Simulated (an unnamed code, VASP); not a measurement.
# Two plane-wave programs on ZrN

```xyz
24
Lattice="6.4476 0.0000 0.0000 0.0000 6.4476 0.0000 0.0000 0.0000 24.2146" Properties=species:S:1:pos:R:3 pbc="T T T"
Zr    1.6119    1.6119    8.0000
Zr    1.6119    4.8357    8.0000
Zr    4.8357    1.6119    8.0000
Zr    4.8357    4.8357    8.0000
Zr    3.2171    3.2308   10.2687
Zr    3.2341   -0.0032   10.2635
Zr   -0.0008    3.2196   10.2275
Zr   -0.0019   -0.0064   10.2827
Zr    4.8198    4.8814   12.7541
Zr    4.8498    1.6791   12.4433
Zr    1.4386    4.3094   13.4295
Zr    1.6426    1.4928   12.7024
N     3.2238    3.2238    8.0000
N     3.2238    0.0000    8.0000
N     0.0000    3.2238    8.0000
N     0.0000    0.0000    8.0000
N     4.8337    4.8382   10.2402
N     4.8378    1.6117   10.2606
N     1.6124    4.8392   10.0993
N     1.6121    1.5914   10.2491
N    -0.0005    0.0863   12.5026
N     0.0230    3.2181   12.3597
N     3.2581    0.0048   12.6570
N     3.2139    3.2458   12.4071
```

Alike in both runs: task single point; functional PBE; dispersion D3(BJ); k mesh 3 × 3 × 1; occupations gaussian, width 0.1 eV; no spin polarisation.

|  | VASP | unnamed code |
| --- | --- | --- |
| version | VASP 6.6.1 | unnamed code |
| potentials or method | VASP PAW PBE potentials, release 64 (Zr_sv, N) | scalar-relativistic, plane waves, PAW |
| plane-wave cutoff (eV) | 520 | 420 |
| valence electrons in the cell | 204 | 204 |

```tsv
	VASP	unnamed code	unnamed code less VASP
gap on the k mesh at the Fermi level (eV)	0.15	0.15	0.000
least direct gap on the mesh (eV)	0.16	0.16	+0.001
rms of the force components (eV/Å)	0.795	0.795	-0.0002
```

Run times:

- unnamed code: 26 s of wall time on 4 threads of an Arm Neoverse V2, started by `dft run input.yaml --threads 4 --pin off --max-ram 10240MiB --backend cpu --events-out ev --progress --plain --runs-dir out`.

Each time is that of a single run on a host shared with other jobs, which can slow it. A run may also have computed things that aren't shown. The unnamed code was a development build. These times show the scale of the cost.
